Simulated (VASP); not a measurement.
# GdO (F-43m) in VASP: further runs, part 2 of 2

VASP 6.6.1. Earlier steps stand in the parts before.

**3. Single point, PBE (13.78 Å³/atom)**

This run uses another cell than the first one, of 13.78 Å³/atom.

INCAR reads:

```
SYSTEM = GdO
PREC = Accurate
ENCUT = 600
EDIFF = 1E-6
ISMEAR = -1
SIGMA = 0.03
LREAL = .FALSE.
LASPH = .TRUE.
NELM = 200
ALGO = Normal
ISIF = 2
LWAVE = .FALSE.
LCHARG = .TRUE.
GGA = PE
LELF = .TRUE.
LVHAR = .TRUE.
NBANDS = 19
GGA_COMPAT = .FALSE.
LMAXMIX = 6
```

KPOINTS reads:

```
regular mesh
0
G
  12 12 12
  0 0 0
```

POSCAR reads:

```
GdO
1.0
    0.0000000000      2.3973408047      2.3973408047
    2.3973408047      0.0000000000      2.3973408047
    2.3973408047      2.3973408047      0.0000000000
Gd O
1 1
Direct
    0.0000000000      0.0000000000      0.0000000000
    0.2500000000      0.2500000000      0.2500000000
```

Potentials or basis: VASP PAW PBE potentials, release 64 (Gd, O).

Started as:

```bash
> cat potpaw_PBE.64/Gd/POTCAR potpaw_PBE.64/O/POTCAR > POTCAR
> mpirun -np 1 vasp_std > vasp.out
```

OUTCAR:

```text
SYSTEM = GdO
   PREC = Accurate
   ENCUT = 600
   EDIFF = 1E-6
   ISMEAR = -1
   LREAL = .FALSE.
   LASPH = .TRUE.
   NELM = 200
   ISIF = 2
   GGA = PE

 ion  position               nearest neighbor table
   1  0.000  0.000  0.000-   2 2.08   2 2.08   2 2.08   2 2.08
   2  0.250  0.250  0.250-   1 2.08   1 2.08   1 2.08   1 2.08

  LATTYP: Found a face centered cubic cell.
 ALAT       =     4.7946816094

  Lattice vectors:

 A1 = (   0.0000000000,   2.3973408047,   2.3973408047)
 A2 = (   2.3973408047,   0.0000000000,   2.3973408047)
 A3 = (   2.3973408047,   2.3973408047,   0.0000000000)

Analysis of symmetry for initial positions (statically):
=====================================================================
 Subroutine PRICEL returns:
 Original cell was already a primitive cell.

 Routine SETGRP: Setting up the symmetry group for a
 face centered cubic supercell.

 Subroutine GETGRP returns: Found 24 space group operations
 (whereof 24 operations were pure point group operations)
 out of a pool of 48 trial point group operations.

The static configuration has the point symmetry T_d .

Analysis of symmetry for dynamics (positions and initial velocities):
=====================================================================
 Subroutine PRICEL returns:
 Original cell was already a primitive cell.

 Routine SETGRP: Setting up the symmetry group for a
 face centered cubic supercell.

 Subroutine GETGRP returns: Found 24 space group operations
 (whereof 24 operations were pure point group operations)
 out of a pool of 48 trial point group operations.

The dynamic configuration has the point symmetry T_d .

 Subroutine INISYM returns: Found 24 space group operations
 (whereof 24 operations are pure point group operations),
 and found     1 'primitive' translations

----------------------------------------------------------------------------------------

                                     Primitive cell

  volume of cell :      27.5562

  direct lattice vectors                    reciprocal lattice vectors
     0.000000000  2.397340805  2.397340805    -0.208564422  0.208564422  0.208564422
     2.397340805  0.000000000  2.397340805     0.208564422 -0.208564422  0.208564422
     2.397340805  2.397340805  0.000000000     0.208564422  0.208564422 -0.208564422

  length of vectors
     3.390351880  3.390351880  3.390351880     0.361244176  0.361244176  0.361244176

  position of ions in fractional coordinates (direct lattice)
     0.000000000  0.000000000  0.000000000
     0.250000000  0.250000000  0.250000000

  ion indices of the primitive-cell ions
   primitive index   ion index
                 1           1
                 2           2

----------------------------------------------------------------------------------------

 KPOINTS: regular mesh

Automatic generation of k-mesh.
 Grid dimensions read from file:
 generate k-points for:   12   12   12

 Generating k-lattice:

  Cartesian coordinates                     Fractional coordinates (reciprocal lattice)
    -0.017380369  0.017380369  0.017380369     0.083333333  0.000000000  0.000000000
     0.017380369 -0.017380369  0.017380369     0.000000000  0.083333333  0.000000000
     0.017380369  0.017380369 -0.017380369     0.000000000  0.000000000  0.083333333

  Length of vectors
     0.030103681  0.030103681  0.030103681

  Shift w.r.t. Gamma in fractional coordinates (k-lattice)
     0.000000000  0.000000000  0.000000000

 Subroutine IBZKPT returns following result:
 ===========================================

 Found     72 irreducible k-points:

 Following reciprocal coordinates:
            Coordinates               Weight
  0.000000  0.000000  0.000000      1.000000
  0.083333  0.000000  0.000000      8.000000
  0.166667  0.000000  0.000000      8.000000
  0.250000  0.000000  0.000000      8.000000
  0.333333  0.000000  0.000000      8.000000
  0.416667  0.000000  0.000000      8.000000
[... 16 lines left out ...]
  0.500000  0.166667  0.000000     24.000000
 -0.416667  0.166667  0.000000     24.000000
 [... further k-points ...]
   k-points           NKPTS =     72   k-points in BZ     NKDIM =     72   number of bands    NBANDS=     19
   number of dos      NEDOS =    301   number of ions     NIONS =      2
   total plane-waves  NPLWV =  21952
   dimension x,y,z NGX =    28 NGY =   28 NGZ =   28
   dimension x,y,z NGXF=    56 NGYF=   56 NGZF=   56
   ions per type =               1   1
   NGX,Y,Z   is equivalent  to a cutoff of  13.73, 13.73, 13.73 a.u.
   NGXF,Y,Z  is equivalent  to a cutoff of  27.46, 27.46, 27.46 a.u.
 SYSTEM =  GdO
   PREC   = accura    normal or accurate (medium, high low for compatibility)
   ISTART =      0    job   : 0-new  1-cont  2-samecut
   ICHARG =      2    charge: 1-file 2-atom 10-const
   ISPIN  =      1    spin polarized calculation?
   LNONCOLLINEAR =      F non collinear calculations
   LSORBIT =      F    spin-orbit coupling
   LASPH  =      T    aspherical Exc in radial PAW
   ENCUT  =  600.0 eV  44.10 Ry    6.64 a.u.   6.77  6.77  6.77*2*pi/ulx,y,z
   NELM   =    200;   NELMIN=  2; NELMDL= -5     # of ELM steps
   EDIFF  = 0.1E-05   stopping-criterion for ELM
   LREAL  =      F    real-space projection
   EDIFFG = 0.1E-04   stopping-criterion for IOM
   NSW    =      0    number of steps for IOM
   IBRION =     -1    ionic relax: 0-MD 1-quasi-New 2-CG
   NFREE  =      0    steps in history (QN), initial steepest desc. (CG)
   ISIF   =      2    stress and relaxation
   ISYM   =      2    0-nonsym 1-usesym 2-fastsym
   POTIM  = 0.5000    time-step for ionic-motion
   TEBEG  =    0.0;   TEEND  =   0.0 temperature during run
   PSTRESS=    0.0 pullay stress
   NELECT =      24.0000    total number of electrons
   NUPDOWN=      -1.0000    fix difference up-down
   EMIN   =  10.00;   EMAX   =-10.00  energy-range for DOS
   EFERMI =   0.00;   METHOD = LEGACY
   ISMEAR =    -1;   SIGMA  =   0.03  broadening in eV -4-tet -1-fermi 0-gaus
   EFERMI_NEDOS =   21; number of points for ismear=-14 and -15
   IALGO  =     38    algorithm
   IMIX   =      4    mixing-type and parameters
     AMIX     =   0.40;   BMIX     =  1.00
     AMIX_MAG =   1.60;   BMIX_MAG =  1.00
  volume/ion in A,a.u.               =      13.78        92.98
  Fermi-wavevector in a.u.,A,eV,Ry     =   1.563407  2.954411 33.255937  2.444242
  Thomas-Fermi vector in A             =   2.666183
   LORBIT       =      0    0 simple, 1 ext, 2 COOP (PROOUT), +10 PAW based schemes
   GGA     = PE    functional components
   LHFCALC =     F    Hartree Fock is set to
   AEXX    =    0.0000 exact exchange contribution
   IVDW    =     0    specifies the selected vdW correction
   LEPSILON=     F    determine dielectric tensor
   LRPA    =     F    only Hartree local field effects (RPA)
 non-spin polarized calculation
  energy-cutoff  :      600.00
  volume of cell :       27.56
 maximum number of plane-waves:       941
   NGX = 13   NGY = 13   NGZ = 13

 number of electron      23.9999998 magnetization

 Free energy of the ion-electron system (eV)
  ---------------------------------------------------
  ext. energy  EPLUGINS =         0.00000000
  ---------------------------------------------------
  free energy    TOTEN  =       -13.87575278 eV

  energy without entropy =      -13.80654685  energy(sigma->0) =      -13.84114982

 E-fermi :   5.6694     XC(G=0): -11.9728

 val. band max:        5.6561338393   @ k =   0.4167   0.2500   0.0000
 cond. band min:       5.6694398265   @ k =   0.5000   0.3333   0.0833
 fundamental gap:      0.0133059872
 Fermi energy:         5.6693788548

 k-point     1 :       0.0000    0.0000    0.0000
  band No.  band energies     occupation
      1     -36.4796      2.00000
      2     -14.5847      2.00000
      3     -13.9284      2.00000
      4     -13.9284      2.00000
      5     -13.9284      2.00000
      6      -1.2237      2.00000
[... 11 lines left out ...]
     18      10.6479      0.00000
     19      13.7020      0.00000

 k-point     2 :       0.0833    0.0000    0.0000
  band No.  band energies     occupation
      1     -36.4632      2.00000
      2     -15.2333      2.00000
      3     -13.9512      2.00000
      4     -13.9512      2.00000
      5     -13.3416      2.00000
      6      -1.2114      2.00000
[... 476 lines left out ...]
 k-point    24 :      -0.4167    0.1667    0.0000
  band No.  band energies     occupation
      1     -36.2021      2.00000
      2     -18.0052      2.00000
      3     -14.8228      2.00000
      4     -14.3362      2.00000
      5     -11.0958      2.00000
      6      -0.5108      2.00000
[... 11 lines left out ...]
     18      10.2642      0.00000
     19      13.1120      0.00000

 [... further k-points ...]
[... 5 lines left out ...]
  --------------------------------------------------------------------------------------
  -------------------------------------------------------------------------------------
  Total        8.0795385      8.0795385      8.0795385      0.0000000      0.0000000      0.0000000
  in kB      469.7619210    469.7619210    469.7619210      0.0000000      0.0000000      0.0000000
  external PRESSURE =     469.7619210 kB  Pullay stress =       0.0000000 kB

 VOLUME and BASIS-vectors are now :
 -----------------------------------------------------------------------------
  energy-cutoff  :      600.00
  volume of cell :       27.56
      direct lattice vectors                 reciprocal lattice vectors
     0.000000000  2.397340805  2.397340805    -0.208564422  0.208564422  0.208564422
     2.397340805  0.000000000  2.397340805     0.208564422 -0.208564422  0.208564422
     2.397340805  2.397340805  0.000000000     0.208564422  0.208564422 -0.208564422

 POSITION                                       TOTAL-FORCE (eV/Angst)
 -----------------------------------------------------------------------------------
      0.00000      0.00000      0.00000         0.000000      0.000000      0.000000
      1.19867      1.19867      1.19867        -0.000000     -0.000000     -0.000000
 -----------------------------------------------------------------------------------
    total drift:                                0.000000      0.000000      0.000000

  FREE ENERGIE OF THE ION-ELECTRON SYSTEM (eV)
  ---------------------------------------------------
  free  energy   TOTEN  =       -13.8757527805 eV

  energy  without entropy=      -13.8065468511  energy(sigma->0) =      -13.84114982
```

OSZICAR:

```text
N       E                     dE             d eps       ncg     rms          rms(c)
DAV:   1     0.159947670020E+03    0.15995E+03   -0.10184E+04  3475   0.760E+03
DAV:   2     0.812395762534E+01   -0.15182E+03   -0.13946E+03  3614   0.443E+02
DAV:   3    -0.148708957376E+02   -0.22995E+02   -0.21826E+02  4095   0.173E+02
[... 23 lines left out ...]
DAV:  27    -0.138757756295E+02   -0.11488E-05   -0.12057E-05  3342   0.196E-02    0.791E-01
DAV:  28    -0.138757563300E+02    0.19299E-04   -0.12880E-05  4207   0.108E-01    0.763E-01
DAV:  29    -0.138757477399E+02    0.85901E-05   -0.30290E-05  5108   0.107E-01    0.730E-01
DAV:  30    -0.138757526064E+02   -0.48665E-05   -0.12091E-05  4518   0.367E-02    0.643E-01
DAV:  31    -0.138757527805E+02   -0.17411E-06   -0.90888E-07  2134   0.412E-02
   1 F= -.13875753E+02 E0= -.13841150E+02  d E =-.692059E-01
```

It took 2.1 min on 1 thread of Intel Xeon 8481C, shared host; peak memory 0.21 GiB.

Results:

| Property | Result |
| --- | --- |
| Free energy | -13.8758 eV |
| Pressure | 47.0 GPa |
| Band gap on the k mesh | zero (bands 12 and 13 overlap by 0.04 eV) |

Levels at points of the mesh, in eV from the Fermi level:
```csv
k point,band 8,band 9,band 10,band 11,band 12,band 13,band 14,band 15,band 16,band 17
"(0.00, 0.00, 0.00)",-6.89,-1.68,-0.07,-0.07,-0.07,0.20,0.20,0.20,1.37,4.98
"(0.50, 0.00, 0.00)",-5.09,-0.51,-0.21,-0.06,-0.06,0.08,0.08,0.21,2.71,4.95
"(0.50, 0.50, 0.00)",-4.50,-0.26,-0.17,-0.13,-0.05,-0.05,0.29,0.29,1.38,2.79
```

Caveat: the cell stands under pressure; spin-orbit coupling is left out, which moves the levels of the heavy elements; the run has no spin polarisation; semilocal functionals describe open f shells poorly, which spoils levels, moments and volumes.
